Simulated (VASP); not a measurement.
Runs of VASP 6.6.1 on AlNi2. The typed cell holds 6 atoms: a = 3.884 Å, b = 3.904 Å, c = 4.801 Å, α = 91.39°, β = 88.77°, γ = 119.73°. 

```csv
k mesh,gap on the mesh (eV),pressure (GPa),largest force (eV/Å)
2 × 2 × 2,none,(a),2.65
1 × 1 × 1,1.01,19.3,(b)
4 × 4 × 4,none,17.4,2.66
4 × 4 × 2,none,17.5,2.69
```

Alike in all rows: task single point; level r2SCAN; potentials or basis VASP PAW PBE potentials, release 64 (Al, Ni); no spin polarisation; cell as given; cutoff (eV) 520; smearing gaussian 0.1 eV.

Problem. Fill in the values left out.

Solution. (a) 15.0; (b) 2.77.

Caveats: all runs use coarse meshes; the PAW data sets were made with another functional, which shifts forces and pressure a little.

A k mesh can miss the band edges.

A gap of «none» marks levels without a gap at the run's occupations.

Run times: 4 timed runs behind this (r2SCAN single point; inputs of 6 atoms) took 88 s to 9.7 min of wall time each, on one MPI rank of Intel Xeon Platinum 8259CL (Skylake/Cascade Lake). The hosts were shared with other jobs, which can slow a run.
